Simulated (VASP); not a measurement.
Write the native input for VASP 6.6.1 that does the following.

```yaml
Task: single point
Functional: r2SCAN
Potentials_or_basis: VASP PAW PBE potentials, release 64 (I)
Cutoff: 550 eV
k_mesh: 8 × 8 × 8
Occupations: fermi-dirac, width 0.1 eV
Spin: no spin polarisation
Dipole_correction: no
Further_INCAR_settings: ALGO = Normal; EDIFF = 1e-06; NBANDS = 14
```

The system is I.

```
I
1.0
     0.00000    3.86067    3.86067
     3.86067    0.00000    3.86067
     3.86067    3.86067    0.00000
I
2
Direct
  0.00000 0.00000 0.00000
  0.25000 0.25000 0.25000
```

These files were run (other wordings do the same):

POSCAR

```
I
1.0
    0.0000000000      3.8606692677      3.8606692677
    3.8606692677      0.0000000000      3.8606692677
    3.8606692677      3.8606692677      0.0000000000
I
2
Direct
    0.0000000000      0.0000000000      0.0000000000
    0.2500000000      0.2500000000      0.2500000000
```

INCAR.step1

```
PREC = Accurate
ENCUT = 550
ISMEAR = -1
SIGMA = 0.1
LREAL = F
LASPH = T
NELM = 120
NBANDS = 14
GGA = PE
ALGO = Normal
EDIFF = 1E-5
LWAVE = T
LCHARG = F
GGA_COMPAT = F
```

INCAR.step2

```
PREC = Accurate
ENCUT = 550
EDIFF = 1E-6
ISMEAR = -1
SIGMA = 0.1
LREAL = F
LASPH = T
NELM = 120
ALGO = Normal
ISIF = 2
LWAVE = F
LCHARG = F
METAGGA = R2SCAN
LMIXTAU = T
NBANDS = 14
ISTART = 1
GGA_COMPAT = F
```

KPOINTS

```
regular mesh
0
Gamma
  8 8 8
```

Potentials or basis: VASP PAW PBE potentials, release 64 (I).

Launch:

```console
$ cat potpaw_PBE.64/I/POTCAR > POTCAR
$ cp INCAR.step1 INCAR
$ mpirun -np 1 vasp_std > vasp.out
$ cp INCAR.step2 INCAR
$ mpirun -np 1 vasp_std > vasp.out
```

Results of the run:

```json
{
  "Pressure": "0.6 GPa",
  "Band gap on the k mesh": "zero (bands 7 and 8 overlap by 1.35 eV)"
}
```

Caveat: the PAW data sets were made with another functional, which shifts forces and pressure a little; spin-orbit coupling is left out, which moves the levels of the heavy elements.

Run time: 2 min on 1 thread of Intel Xeon 8481C, with other jobs on the host, peak memory 0.29 GiB.
